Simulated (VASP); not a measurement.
# NbWS4 (Pm) in VASP: notebook, part 2 of 2

VASP 6.6.1.

### Step 3. Single point, PBE

This run uses another cell than the first one, of 21.12 Å³/atom.

INCAR

```
ALGO     = Normal         # electronic algorithm
EDIFF    = 1E-6           # SCF threshold, eV
ENCUT    = 520            # plane-wave cutoff, eV
GGA      = PE             # functional
ISIF     = 2              # what is computed and relaxed
ISMEAR   = 0              # smearing method
LASPH    = T              # aspherical terms in the spheres
LCHARG   = T              # write CHGCAR
LELF     = T              # ELF
LREAL    = F              # projectors in reciprocal space
LVHAR    = T            
LWAVE    = F              # write WAVECAR
NBANDS   = 34             # bands
NELM     = 60             # most SCF steps
PREC     = Accurate       # precision mode
SIGMA    = 0.1            # smearing width, eV
```

KPOINTS

```
k-points
0
Gamma
  6 10 6
```

POSCAR

```
NbWS4
1.0
    5.6885456825      0.0000000000      0.0433521743
    0.0000000000      3.2765013795      0.0000000000
   -1.9873918039      0.0000000000      6.7831309433
Nb W S
1 1 4
Direct
    0.9954050409      0.0000000000      0.9999525534
    0.5042398001      0.5000000000      0.0000000411
    0.7495551565      0.5000000000      0.7691416718
    0.9066547340      0.5000000000      0.2309100324
    0.2622101955      0.0000000000      0.7740285693
    0.4159350731      0.0000000000      0.2259671320
```

Potentials or basis: VASP PAW PBE potentials, release 64 (Nb_sv, W_sv, S).

Run with:

```
cat potpaw_PBE.64/Nb_sv/POTCAR potpaw_PBE.64/W_sv/POTCAR potpaw_PBE.64/S/POTCAR > POTCAR
mpirun -np 1 vasp_std > vasp.out
```

OUTCAR:

```text
EDIFF = 1E-6
   ENCUT = 520
   GGA = PE
   ISIF = 2
   ISMEAR = 0
   LASPH = T
   LREAL = F
   NELM = 60
   PREC = Accurate

 ion  position               nearest neighbor table
   1  0.995  0.000  1.000-   3 2.46   3 2.46   4 2.46   4 2.46   5 2.49   6 2.49   2 3.24   2 3.24

   2  0.504  0.500  0.000-   3 2.42   4 2.42   5 2.43   5 2.43   6 2.43   6 2.43   1 3.24   1 3.24

   3  0.750  0.500  0.769-   2 2.42   1 2.46   1 2.46
   4  0.907  0.500  0.231-   2 2.42   1 2.46   1 2.46
   5  0.262  0.000  0.774-   2 2.43   2 2.43   1 2.49
   6  0.416  0.000  0.226-   2 2.43   2 2.43   1 2.49

  LATTYP: Found a simple monoclinic cell.
 ALAT       =     5.6887108727
 B/A-ratio  =     0.5759655312
 C/A-ratio  =     1.2425100914
 COS(beta)  =    -0.2738490055

  Lattice vectors:

 A1 = (   5.6885456825,   0.0000000000,   0.0433521743)
 A2 = (   0.0000000000,   3.2765013795,   0.0000000000)
 A3 = (  -1.9873918039,   0.0000000000,   6.7831309433)

Analysis of symmetry for initial positions (statically):
=====================================================================
 Subroutine PRICEL returns:
 Original cell was already a primitive cell.

 Routine SETGRP: Setting up the symmetry group for a
 simple monoclinic supercell.

 Subroutine GETGRP returns: Found  2 space group operations
 (whereof  2 operations were pure point group operations)
 out of a pool of  4 trial point group operations.

The static configuration has the point symmetry C_1h.

Analysis of symmetry for dynamics (positions and initial velocities):
=====================================================================
 Subroutine PRICEL returns:
 Original cell was already a primitive cell.

 Routine SETGRP: Setting up the symmetry group for a
 simple monoclinic supercell.

 Subroutine GETGRP returns: Found  2 space group operations
 (whereof  2 operations were pure point group operations)
 out of a pool of  4 trial point group operations.

The dynamic configuration has the point symmetry C_1h.

 Subroutine INISYM returns: Found  2 space group operations
 (whereof  2 operations are pure point group operations),
 and found     1 'primitive' translations

----------------------------------------------------------------------------------------

                                     Primitive cell

  volume of cell :     126.7099

  direct lattice vectors                    reciprocal lattice vectors
     5.688545683  0.000000000  0.043352174     0.175400210  0.000000000  0.051390566
     0.000000000  3.276501379  0.000000000     0.000000000  0.305203595  0.000000000
    -1.987391804  0.000000000  6.783130943    -0.001121013  0.000000000  0.147096100

  length of vectors
     5.688710873  3.276501379  7.068280666     0.182773696  0.305203595  0.147100371

  position of ions in fractional coordinates (direct lattice)
     0.995405041  0.000000000  0.999952553
     0.504239800  0.500000000  0.000000041
     0.749555157  0.500000000  0.769141672
     0.906654734  0.500000000  0.230910032
     0.262210196  0.000000000  0.774028569
[... 34 lines left out ...]

 Found    120 irreducible k-points:

 Following reciprocal coordinates:
            Coordinates               Weight
  0.000000  0.000000  0.000000      1.000000
  0.166667  0.000000  0.000000      2.000000
  0.333333  0.000000  0.000000      2.000000
  0.500000  0.000000  0.000000      1.000000
  0.000000  0.100000  0.000000      2.000000
  0.166667  0.100000  0.000000      4.000000
[... 16 lines left out ...]
  0.333333  0.500000  0.000000      2.000000
  0.500000  0.500000  0.000000      1.000000
 [... further k-points ...]
   k-points           NKPTS =    120   k-points in BZ     NKDIM =    120   number of bands    NBANDS=     34
   number of dos      NEDOS =    301   number of ions     NIONS =      6
   total plane-waves  NPLWV =  54432
   dimension x,y,z NGX =    42 NGY =   24 NGZ =   54
   dimension x,y,z NGXF=    84 NGYF=   48 NGZF=  108
   ions per type =               1   1   4
   NGX,Y,Z   is equivalent  to a cutoff of  12.27, 12.18, 12.70 a.u.
   NGXF,Y,Z  is equivalent  to a cutoff of  24.55, 24.35, 25.40 a.u.
 SYSTEM =  unknown system
   PREC   = accura    normal or accurate (medium, high low for compatibility)
   ISTART =      0    job   : 0-new  1-cont  2-samecut
   ICHARG =      2    charge: 1-file 2-atom 10-const
   ISPIN  =      1    spin polarized calculation?
   LNONCOLLINEAR =      F non collinear calculations
   LSORBIT =      F    spin-orbit coupling
   LASPH  =      T    aspherical Exc in radial PAW
   ENCUT  =  520.0 eV  38.22 Ry    6.18 a.u.  10.58  6.09 13.14*2*pi/ulx,y,z
   NELM   =     60;   NELMIN=  2; NELMDL= -5     # of ELM steps
   EDIFF  = 0.1E-05   stopping-criterion for ELM
   LREAL  =      F    real-space projection
   EDIFFG = 0.1E-04   stopping-criterion for IOM
   NSW    =      0    number of steps for IOM
   IBRION =     -1    ionic relax: 0-MD 1-quasi-New 2-CG
   NFREE  =      0    steps in history (QN), initial steepest desc. (CG)
   ISIF   =      2    stress and relaxation
   ISYM   =      2    0-nonsym 1-usesym 2-fastsym
   POTIM  = 0.5000    time-step for ionic-motion
   TEBEG  =    0.0;   TEEND  =   0.0 temperature during run
   PSTRESS=    0.0 pullay stress
   NELECT =      51.0000    total number of electrons
   NUPDOWN=      -1.0000    fix difference up-down
   EMIN   =  10.00;   EMAX   =-10.00  energy-range for DOS
   EFERMI =   0.00;   METHOD = LEGACY
   ISMEAR =     0;   SIGMA  =   0.10  broadening in eV -4-tet -1-fermi 0-gaus
   EFERMI_NEDOS =   21; number of points for ismear=-14 and -15
   IALGO  =     38    algorithm
   IMIX   =      4    mixing-type and parameters
     AMIX     =   0.40;   BMIX     =  1.00
     AMIX_MAG =   1.60;   BMIX_MAG =  1.00
  volume/ion in A,a.u.               =      21.12       142.51
  Fermi-wavevector in a.u.,A,eV,Ry     =   1.208727  2.284162 19.878383  1.461020
  Thomas-Fermi vector in A             =   2.344326
   LORBIT       =      0    0 simple, 1 ext, 2 COOP (PROOUT), +10 PAW based schemes
   GGA     = PE    functional components
   LHFCALC =     F    Hartree Fock is set to
   AEXX    =    0.0000 exact exchange contribution
   IVDW    =     0    specifies the selected vdW correction
   LEPSILON=     F    determine dielectric tensor
   LRPA    =     F    only Hartree local field effects (RPA)
 non-spin polarized calculation
 Gauss-broadening in eV      SIGMA  =   0.10
  energy-cutoff  :      520.00
  volume of cell :      126.71
 maximum number of plane-waves:      3440
   NGX = 21   NGY = 13   NGZ = 27

 number of electron      50.9999996 magnetization

 Free energy of the ion-electron system (eV)
  ---------------------------------------------------
  ext. energy  EPLUGINS =         0.00000000
  ---------------------------------------------------
  free energy    TOTEN  =       -45.28741162 eV

  energy without entropy =      -45.27609170  energy(sigma->0) =      -45.28175166

 E-fermi :   5.0275     XC(G=0):  -9.8065

 val. band max:        4.9502276614   @ k =  -0.0000   0.2000   0.3333
 cond. band min:       5.0435913907   @ k =   0.1667   0.4000   0.1667
 fundamental gap:      0.0933637293
 Fermi energy:         5.0275150806

 k-point     1 :       0.0000    0.0000    0.0000
  band No.  band energies     occupation
      1     -69.1195      2.00000
      2     -49.7801      2.00000
      3     -33.3514      2.00000
      4     -33.3025      2.00000
      5     -33.2436      2.00000
      6     -25.8959      2.00000
[... 877 lines left out ...]
     33       9.6627      0.00000
     34       9.8736      0.00000

 [... further k-points ...]

------------------------ aborting loop because EDIFF is reached ----------------------------------------

  FORCE on cell =-STRESS in cart. coord.  units (eV):
  Direction    XX          YY          ZZ          XY          YZ          ZX
  --------------------------------------------------------------------------------------
  -------------------------------------------------------------------------------------
  Total       -0.1632626     -0.1663278     -0.1349206      0.0000000      0.0000000      0.0069451
  in kB       -2.0643669     -2.1031241     -1.7059976      0.0000000      0.0000000      0.0878164
  external PRESSURE =      -1.9578296 kB  Pullay stress =       0.0000000 kB

 VOLUME and BASIS-vectors are now :
 -----------------------------------------------------------------------------
  energy-cutoff  :      520.00
  volume of cell :      126.71
      direct lattice vectors                 reciprocal lattice vectors
     5.688545683  0.000000000  0.043352174     0.175400210  0.000000000  0.051390566
     0.000000000  3.276501379  0.000000000     0.000000000  0.305203595  0.000000000
    -1.987391804  0.000000000  6.783130943    -0.001121013  0.000000000  0.147096100

 POSITION                                       TOTAL-FORCE (eV/Angst)
 -----------------------------------------------------------------------------------
      3.67511      0.00000      6.82596        -0.002648      0.000000      0.000722
      2.86839      1.63825      0.02186        -0.002426      0.000000      0.000220
      2.73529      1.63825      5.24968         0.016272      0.000000      0.022220
      4.69864      1.63825      1.60560         0.018001      0.000000     -0.021574
     -0.04670      0.00000      5.26170        -0.015013      0.000000      0.008798
      1.91698      0.00000      1.55080        -0.014186      0.000000     -0.010387
 -----------------------------------------------------------------------------------
    total drift:                               -0.000383     -0.000000     -0.000055

  FREE ENERGIE OF THE ION-ELECTRON SYSTEM (eV)
  ---------------------------------------------------
  free  energy   TOTEN  =       -45.2874116206 eV

  energy  without entropy=      -45.2760916958  energy(sigma->0) =      -45.28175166
```

Run time: 3.8 min. Hardware: 1 thread of AMD EPYC 9R45 (Zen 5), shared host; peak memory 0.54 GiB.

Results:

| Property | Result |
| --- | --- |
| Free energy | -45.2874 eV |
| Pressure | -0.2 GPa |
| Largest force | 0.028 eV/Å |
| Band gap on the k mesh | zero (an odd number of electrons rules out a gap without spin polarisation) |

Forces in eV/Å, atoms in the order of the input:
```
Nb  -0.003  0.000  0.001
W   -0.002  0.000  0.000
S    0.016  0.000  0.022
S    0.018  0.000 -0.022
S   -0.015  0.000  0.009
S   -0.014  0.000 -0.010
```

Caveat: spin-orbit coupling is left out, which moves the levels of the heavy elements; this functional lacks dispersion, which binds layers or chains, so the pressure and a relaxed spacing across them are unreliable; an odd number of electrons without spin polarisation forces a metal; a magnetic or distorted state may lie lower.

The gap in the log of VASP goes by the Fermi energy; the results here count the filled bands.